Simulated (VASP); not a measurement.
A run of VASP 6.6.1 is set up as follows.

Contents of INCAR:

```
ALGO     = Normal         # electronic algorithm
EDIFF    = 1E-7           # SCF threshold, eV
EDIFFG   = -0.04          # ionic threshold
ENCUT    = 500            # plane-wave cutoff, eV
GGA      = PE             # functional
GGA_COMPAT= False        
IBRION   = 2              # ionic algorithm
ISIF     = 3              # what is computed and relaxed
ISMEAR   = 0              # smearing method
LASPH    = True           # aspherical terms in the spheres
LCHARG   = False          # write CHGCAR
LREAL    = False          # projectors in reciprocal space
LWAVE    = False          # write WAVECAR
NELM     = 120            # most SCF steps
NELMIN   = 4            
NSW      = 90             # ionic steps
PREC     = Accurate       # precision mode
SIGMA    = 0.1            # smearing width, eV
```

The input KPOINTS:

```
k-points
0
Gamma
  6 6 6
```

POSCAR

```
AgP
1.0
    3.4007534333      0.0000000000      0.0000000000
   -1.7003767166      2.9451388652      0.0000000000
    0.0000000000      0.0000000000      3.3169200826
Ag P
1 1
Direct
    0.0000000000      0.0000000000      0.0000000000
    0.6666666667      0.3333333333      0.5000000000
```

Potentials or basis: VASP PAW PBE potentials, release 64 (Ag, P).

Launch:

```bash
$ cat potpaw_PBE.64/Ag/POTCAR potpaw_PBE.64/P/POTCAR > POTCAR
$ mpirun -np 1 vasp_std > vasp.out
```

Q: What does it give for the relaxed volume?

A: 19.24 Å³/atom.

Q: What does it give for the space group after relaxing (to 0.1 Å)?

A: P-6m2 (No. 187).

Q: What does it give for the relaxed cell?

A: a = 4.059 Å, b = 4.059 Å, c = 2.696 Å, α = 90.00°, β = 90.00°, γ = 120.00°.

Final structure:
```
CELL_PARAMETERS angstrom
4.05924 0.00000 0.00000
-2.02962 3.51541 0.00000
0.00000 0.00000 2.69622
ATOMIC_POSITIONS crystal
Ag 0.00000 0.00000 0.00000
P 0.66667 0.33333 0.50000
```

Caveat: the volume moved by over 15 % at a fixed basis, so the end points are rough.

Timing: the PBE cell relaxation behind this (2 atoms in its input) took 3.7 min of wall time on one MPI rank of Intel Xeon 8481C. The host was shared with other jobs.
